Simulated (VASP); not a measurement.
Set up this calculation in VASP 6.6.1, as the native input.

| Quantity | Value |
| --- | --- |
| Task | relaxation of cell and atoms |
| Functional | PBE |
| Potentials or basis | VASP PAW PBE potentials, release 64 (Tm_3, Zr_sv, O), 4f in core |
| Cutoff | 600 eV |
| k mesh | 6 × 6 × 10 |
| Occupations | gaussian, width 0.1 eV |
| Spin | no spin polarisation |
| Dipole correction | no |
| Further INCAR settings | ALGO = Normal; EDIFF = 1e-07; IBRION = 2; EDIFFG = -0.01; NSW = 100; ISIF = 3 |

The structure of Tm3ZrO lies in POSCAR:

```
Tm3ZrO
1.0
    6.3986481262      0.0000000000      0.0000000000
    0.0000000000      6.3986481262      0.0000000000
    0.0000000000      0.0000000000      3.9219117817
Tm Zr O
3 1 1
Direct
    0.0000000000      0.5000000000      0.0000000000
    0.5000000000      0.0000000000      0.0000000000
    0.0000000000      0.0000000000      0.0000000000
    0.5000000000      0.5000000000      0.0000000000
    0.5000000000      0.5000000000      0.5000000000
```

The cell was generated, and may not be a known phase.

These files were run (other wordings do the same):

INCAR

```
ALGO     = Normal         # electronic algorithm
EDIFF    = 1E-7           # SCF threshold, eV
EDIFFG   = -0.01          # ionic threshold
ENCUT    = 600            # plane-wave cutoff, eV
GGA      = PE             # functional
GGA_COMPAT= F            
IBRION   = 2              # ionic algorithm
ISIF     = 3              # what is computed and relaxed
ISMEAR   = 0              # smearing method
LASPH    = T              # aspherical terms in the spheres
LCHARG   = F              # write CHGCAR
LMAXMIX  = 6              # l up to which the mixer works
LREAL    = F              # projectors in reciprocal space
LWAVE    = F              # write WAVECAR
NELM     = 200            # most SCF steps
NELMIN   = 4            
NSW      = 100            # ionic steps
PREC     = Accurate       # precision mode
SIGMA    = 0.1            # smearing width, eV
```

KPOINTS

```
k-points
0
Gamma
  6 6 10
```

Potentials or basis: VASP PAW PBE potentials, release 64 (Tm_3, Zr_sv, O), 4f in core.

Run with:

```sh
$ cat potpaw_PBE.64/Tm_3/POTCAR potpaw_PBE.64/Zr_sv/POTCAR potpaw_PBE.64/O/POTCAR > POTCAR
$ mpirun -np 1 vasp_std > vasp.out
```

It gave:

- Relaxed volume: 32.03 Å³/atom
- Relaxed cell: a = 6.384 Å, b = 6.384 Å, c = 3.930 Å, α = 90.00°, β = 90.00°, γ = 90.00°
- Space group after relaxing (to 0.1 Å): P4/mmm (No. 123)
- Energy gained by relaxing: 0.2 meV/atom
- Ionic steps: 4
- Pressure after relaxing: 0.0 GPa
- Band gap on the k mesh: zero (an odd number of electrons rules out a gap without spin polarisation)

Caveat: spin-orbit coupling is left out, which moves the levels of the heavy elements; the 4f electrons are frozen in the core, so they carry no moment and show no levels; an odd number of electrons without spin polarisation forces a metal; a magnetic or distorted state may lie lower; the run has no spin polarisation.

Run time: 11 min on 1 thread of Intel(R) Xeon(R) 6975P-C (Granite Rapids) (shared host), peak memory 0.54 GiB.
